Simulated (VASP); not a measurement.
# P in VASP: a series of runs

Runs on P. Level: PBEsol. Tasks: single point.

All numbers are computed with VASP 6.6.1; they aren't measurements. Logs are shortened: lines on timing, memory, paths and dates and some standing lists are left out, and cuts for length are marked.

## (1) The cell of the first run

The cell holds a slab with vacuum, 4 atoms: a = 3.284 Å, b = 34.875 Å, c = 4.437 Å, α = 90.00°, β = 90.00°, γ = 90.00°.

## (2) Single point, PBEsol (atom 1 (P) moved +0.600 Å along Cartesian [1 1 0])

INCAR reads:

```
SYSTEM = P
PREC     = Accurate       ! precision mode
ENCUT    = 520            ! plane-wave cutoff, eV
EDIFF    = 1E-6           ! SCF threshold, eV
ISMEAR   = 0              ! smearing method
SIGMA    = 0.05           ! smearing width, eV
LREAL    = .False.        ! projectors in reciprocal space
LASPH    = .True.         ! aspherical terms in the spheres
NELM     = 80             ! most SCF steps
ALGO     = Normal         ! electronic algorithm
ISIF     = 2              ! what is computed and relaxed
LWAVE    = .False.        ! write WAVECAR
LCHARG   = .False.        ! write CHGCAR
GGA      = PS             ! functional
NBANDS   = 18             ! bands
```

KPOINTS reads:

```
Automatic mesh
0
Gamma
  8 1 6
  0 0 0
```

POSCAR reads:

```
P
1.0
    3.2843671017      0.0000000000      0.0000000000
    0.0000000000     34.8747470704      0.0000000000
    0.0000000000      0.0000000000      4.4369100789
P
4
Direct
    0.1291768111      0.9818529898      0.5826201292
    0.0000000000      0.0303123764      0.4173798708
    0.5000000000      0.0303123764      0.0826201292
    0.5000000000      0.9696876236      0.9173798708
```

Potentials or basis: VASP PAW PBE potentials, release 64 (P).

Started as:

```console
$ cat potpaw_PBE.64/P/POTCAR > POTCAR
$ mpirun -np 1 vasp_std > vasp.out
```

OUTCAR:

```text
SYSTEM = P
   PREC = Accurate
   ENCUT = 520
   EDIFF = 1E-6
   ISMEAR = 0
   LREAL = .False.
   LASPH = .True.
   NELM = 80
   ISIF = 2
   GGA = PS

 ion  position               nearest neighbor table
   1  0.129  0.982  0.583-   2 1.89   4 1.97   4 2.58
   2  0.000  0.030  0.417-   1 1.89   3 2.21   3 2.21
   3  0.500  0.030  0.083-   2 2.21   2 2.21   4 2.24
   4  0.500  0.970  0.917-   1 1.97   3 2.24   1 2.58

  LATTYP: Found a simple orthorhombic cell.
 ALAT       =     3.2843671017
 B/A-ratio  =     1.3509178303
 C/A-ratio  =    10.6184071361

  Lattice vectors:

 A1 = (  -3.2843671017,   0.0000000000,   0.0000000000)
 A2 = (   0.0000000000,   0.0000000000,   4.4369100789)
 A3 = (   0.0000000000,  34.8747470704,   0.0000000000)

Analysis of symmetry for initial positions (statically):
=====================================================================
 Subroutine PRICEL returns:
 Original cell was already a primitive cell.

 Routine SETGRP: Setting up the symmetry group for a
 simple orthorhombic supercell.

 Subroutine GETGRP returns: Found  1 space group operations
 (whereof  1 operations were pure point group operations)
 out of a pool of  8 trial point group operations.

The static configuration has the point symmetry C_1 .

Analysis of symmetry for dynamics (positions and initial velocities):
=====================================================================
 Subroutine PRICEL returns:
 Original cell was already a primitive cell.

 Routine SETGRP: Setting up the symmetry group for a
 simple orthorhombic supercell.

 Subroutine GETGRP returns: Found  1 space group operations
 (whereof  1 operations were pure point group operations)
 out of a pool of  8 trial point group operations.

The dynamic configuration has the point symmetry C_1 .

 Subroutine INISYM returns: Found  1 space group operations
 (whereof  1 operations are pure point group operations),
 and found     1 'primitive' translations

----------------------------------------------------------------------------------------

                                     Primitive cell

  volume of cell :     508.2102

  direct lattice vectors                    reciprocal lattice vectors
[... 81 lines left out ...]
 SYSTEM =  P
   PREC   = accura    normal or accurate (medium, high low for compatibility)
   ISTART =      0    job   : 0-new  1-cont  2-samecut
   ICHARG =      2    charge: 1-file 2-atom 10-const
   ISPIN  =      1    spin polarized calculation?
   LNONCOLLINEAR =      F non collinear calculations
   LSORBIT =      F    spin-orbit coupling
   LASPH  =      T    aspherical Exc in radial PAW
   ENCUT  =  520.0 eV  38.22 Ry    6.18 a.u.   6.11 64.84  8.25*2*pi/ulx,y,z
   NELM   =     80;   NELMIN=  2; NELMDL= -5     # of ELM steps
   EDIFF  = 0.1E-05   stopping-criterion for ELM
   LREAL  =      F    real-space projection
   EDIFFG = 0.1E-04   stopping-criterion for IOM
   NSW    =      0    number of steps for IOM
   IBRION =     -1    ionic relax: 0-MD 1-quasi-New 2-CG
   NFREE  =      0    steps in history (QN), initial steepest desc. (CG)
   ISIF   =      2    stress and relaxation
   ISYM   =      2    0-nonsym 1-usesym 2-fastsym
   POTIM  = 0.5000    time-step for ionic-motion
   TEBEG  =    0.0;   TEEND  =   0.0 temperature during run
   PSTRESS=    0.0 pullay stress
   NELECT =      20.0000    total number of electrons
   NUPDOWN=      -1.0000    fix difference up-down
   EMIN   =  10.00;   EMAX   =-10.00  energy-range for DOS
   EFERMI =   0.00;   METHOD = LEGACY
   ISMEAR =     0;   SIGMA  =   0.05  broadening in eV -4-tet -1-fermi 0-gaus
   EFERMI_NEDOS =   21; number of points for ismear=-14 and -15
   IALGO  =     38    algorithm
   IMIX   =      4    mixing-type and parameters
     AMIX     =   0.40;   BMIX     =  1.00
     AMIX_MAG =   1.60;   BMIX_MAG =  1.00
  volume/ion in A,a.u.               =     127.05       857.39
  Fermi-wavevector in a.u.,A,eV,Ry     =   0.556848  1.052291  4.218898  0.310080
  Thomas-Fermi vector in A             =   1.591191
   LORBIT       =      0    0 simple, 1 ext, 2 COOP (PROOUT), +10 PAW based schemes
   GGA     = PS    functional components
   LHFCALC =     F    Hartree Fock is set to
   AEXX    =    0.0000 exact exchange contribution
   IVDW    =     0    specifies the selected vdW correction
   LEPSILON=     F    determine dielectric tensor
   LRPA    =     F    only Hartree local field effects (RPA)
 non-spin polarized calculation
 Gauss-broadening in eV      SIGMA  =   0.05
  energy-cutoff  :      520.00
  volume of cell :      508.21
 maximum number of plane-waves:     13734
   NGX = 13   NGY =129   NGZ = 17

 number of electron      20.0000000 magnetization

 Free energy of the ion-electron system (eV)
  ---------------------------------------------------
  ext. energy  EPLUGINS =         0.00000000
  ---------------------------------------------------
  free energy    TOTEN  =       -20.73556798 eV

  energy without entropy =      -20.73556798  energy(sigma->0) =      -20.73556798

 E-fermi :  -3.1651     XC(G=0):  -1.7721

 val. band max:       -3.3558412461   @ k =   0.1250   0.0000   0.0000
 cond. band min:      -2.9725516698   @ k =   0.0000   0.0000   0.1667
 fundamental gap:      0.3832895764
 Fermi energy:        -3.1650968752

 k-point     1 :       0.0000    0.0000    0.0000
  band No.  band energies     occupation
      1     -19.4141      2.00000
      2     -15.8721      2.00000
      3     -13.5860      2.00000
      4      -9.2962      2.00000
      5      -9.0007      2.00000
      6      -7.6610      2.00000
[... 481 lines left out ...]
      5      -9.4203      2.00000
      6      -8.8196      2.00000
[... 10 lines left out ...]
     17       3.1149      0.00000
     18       3.4473      0.00000

 [... further k-points ...]
[... 5 lines left out ...]
  --------------------------------------------------------------------------------------
  -------------------------------------------------------------------------------------
  Total        2.7444977     11.2177150      4.7209928     -1.7711018     -3.1349733      5.6845454
  in kB        8.6522700     35.3648318     14.8833444     -5.5835539     -9.8832788     17.9210285
  external PRESSURE =      19.6334821 kB  Pullay stress =       0.0000000 kB

 VOLUME and BASIS-vectors are now :
 -----------------------------------------------------------------------------
  energy-cutoff  :      520.00
  volume of cell :      508.21
      direct lattice vectors                 reciprocal lattice vectors
     3.284367102  0.000000000  0.000000000     0.304472664  0.000000000  0.000000000
     0.000000000 34.874747070  0.000000000     0.000000000  0.028674043  0.000000000
     0.000000000  0.000000000  4.436910079     0.000000000  0.000000000  0.225382075

 POSITION                                       TOTAL-FORCE (eV/Angst)
 -----------------------------------------------------------------------------------
      0.42426     34.24187      2.58503        -2.743224     -6.777395     -0.226284
      0.00000      1.05714      1.85188        -0.692814      6.831043     -1.861312
      1.64218      1.05714      0.36658         0.405557     -0.157688      0.423819
      1.64218     33.81761      4.07033         3.030481      0.104039      1.663777
 -----------------------------------------------------------------------------------
    total drift:                                0.000011     -0.000195     -0.000016

  FREE ENERGIE OF THE ION-ELECTRON SYSTEM (eV)
  ---------------------------------------------------
  free  energy   TOTEN  =       -20.7355679766 eV

  energy  without entropy=      -20.7355679754  energy(sigma->0) =      -20.73556798
```

stdout:

```text
POSCAR found type information on POSCAR P
 POSCAR found :  1 types and       4 ions
 scaLAPACK will be used
 -----------------------------------------------------------------------------
|                                                                             |
|                                                                             |
|     You enforced a specific xc type in the INCAR file but a different       |
|     I HOPE YOU KNOW WHAT YOU ARE DOING!                                     |
|                                                                             |
 -----------------------------------------------------------------------------

 LDA part: xc-table for (Slater+PW92), standard interpolation
 POSCAR, INCAR and KPOINTS ok, starting setup
 FFT: planning ... GRIDC
 FFT: planning ... GRID_SOFT
 FFT: planning ... GRID
 WAVECAR not read
 entering main loop
```

Wall time 3.9 min (1 thread of AMD EPYC 9R45 (Zen 5), shared host); peak memory 0.55 GiB.

Results:

* Free energy: -20.7356 eV
* Largest force: 7.315 eV/Å
* Band gap on the k mesh: 0.38 eV (least direct gap 0.44 eV)

Forces in eV/Å, atoms in the order of the input:
```
P   -2.743 -6.777 -0.226
P   -0.693  6.831 -1.861
P    0.406 -0.158  0.424
P    3.030  0.104  1.664
```

Caveat: the cell differs from its parent crystal (atom 1 (P) moved +0.600 Å along Cartesian [1 1 0]); there is no dipole correction, which matters where the two faces differ; the PAW data sets were made with another functional, which shifts forces and pressure a little.

## (3) Single point, PBEsol (atom 1 (P) moved -0.480 Å along Cartesian [1 1 0])

INCAR reads:

```
SYSTEM = P
PREC = Accurate ; ENCUT = 520
EDIFF = 1E-6 ; ISMEAR = 0
SIGMA = 0.05 ; LREAL = .False.
LASPH = .True. ; NELM = 80
ALGO = Normal ; ISIF = 2
LWAVE = .False. ; LCHARG = .False.
GGA = PS ; NBANDS = 18
```

KPOINTS reads:

```
regular mesh
0
Gamma
  8 1 6
  0 0 0
```

POSCAR: that of step 2 with these lines changed.

```diff
@@ -8,3 +8,3 @@
 Direct
-    0.1291768111      0.9818529898      0.5826201292
+   -0.1033414489      0.9599553307      0.5826201292
     0.0000000000      0.0303123764      0.4173798708
```

Potentials or basis: VASP PAW PBE potentials, release 64 (P).

Started as:

```console
$ cat potpaw_PBE.64/P/POTCAR > POTCAR
$ mpirun -np 1 vasp_std > vasp.out
```

OUTCAR:

```text
SYSTEM = P
   PREC = Accurate
   ENCUT = 520
   EDIFF = 1E-6
   ISMEAR = 0
   LREAL = .False.
   LASPH = .True.
   NELM = 80
   ISIF = 2
   GGA = PS

 ion  position               nearest neighbor table
   1  0.897  0.960  0.583-   4 2.00   4 2.50   2 2.58
   2  0.000  0.030  0.417-   3 2.21   3 2.21   1 2.58
   3  0.500  0.030  0.083-   2 2.21   2 2.21   4 2.24
   4  0.500  0.970  0.917-   1 2.00   3 2.24   1 2.50

  LATTYP: Found a simple orthorhombic cell.
[... 702 lines left out ...]

  FORCE on cell =-STRESS in cart. coord.  units (eV):
  Direction    XX          YY          ZZ          XY          YZ          ZX
  --------------------------------------------------------------------------------------
  -------------------------------------------------------------------------------------
  Total        0.3612643     -2.4771197      0.2614344     -1.9108428     -0.1263460     -3.6358805
  in kB        1.1389174     -7.8093374      0.8241951     -6.0240996     -0.3983170    -11.4624328
  external PRESSURE =      -1.9487416 kB  Pullay stress =       0.0000000 kB

 VOLUME and BASIS-vectors are now :
 -----------------------------------------------------------------------------
  energy-cutoff  :      520.00
  volume of cell :      508.21
      direct lattice vectors                 reciprocal lattice vectors
     3.284367102  0.000000000  0.000000000     0.304472664  0.000000000  0.000000000
     0.000000000 34.874747070  0.000000000     0.000000000  0.028674043  0.000000000
     0.000000000  0.000000000  4.436910079     0.000000000  0.000000000  0.225382075

 POSITION                                       TOTAL-FORCE (eV/Angst)
 -----------------------------------------------------------------------------------
      2.94496     33.47820      2.58503         3.118442      1.252896     -1.110368
      0.00000      1.05714      1.85188        -0.242404     -1.288137     -0.334322
      1.64218      1.05714      0.36658        -0.160725      0.324610      0.096308
      1.64218     33.81761      4.07033        -2.715313     -0.289368      1.348382
 -----------------------------------------------------------------------------------
    total drift:                               -0.000003     -0.000102     -0.000000

  FREE ENERGIE OF THE ION-ELECTRON SYSTEM (eV)
  ---------------------------------------------------
  free  energy   TOTEN  =       -21.9272317134 eV

  energy  without entropy=      -21.9271720429  energy(sigma->0) =      -21.92720188
```

stdout:

```text
POSCAR found type information on POSCAR P
 POSCAR found :  1 types and       4 ions
 scaLAPACK will be used
 -----------------------------------------------------------------------------
|                                                                             |
|                                                                             |
|     You enforced a specific xc type in the INCAR file but a different       |
|     I HOPE YOU KNOW WHAT YOU ARE DOING!                                     |
|                                                                             |
 -----------------------------------------------------------------------------

 LDA part: xc-table for (Slater+PW92), standard interpolation
 POSCAR, INCAR and KPOINTS ok, starting setup
 FFT: planning ... GRIDC
 FFT: planning ... GRID_SOFT
 FFT: planning ... GRID
 WAVECAR not read
 entering main loop
```

Run time: 3.9 min. Hardware: 1 thread of AMD EPYC 9R45 (Zen 5), shared host; peak memory 0.55 GiB.

What came out:

| Quantity | Value |
| --- | --- |
| Free energy | -21.9272 eV |
| Largest force | 3.539 eV/Å |
| Band gap on the k mesh | 0.18 eV (least direct gap 0.51 eV) |

Forces in eV/Å, atoms in the order of the input:
```
P    3.118  1.253 -1.110
P   -0.242 -1.288 -0.334
P   -0.161  0.325  0.096
P   -2.715 -0.289  1.348
```

Caveat: the cell differs from its parent crystal (atom 1 (P) moved -0.480 Å along Cartesian [1 1 0]); there is no dipole correction, which matters where the two faces differ; the PAW data sets were made with another functional, which shifts forces and pressure a little.
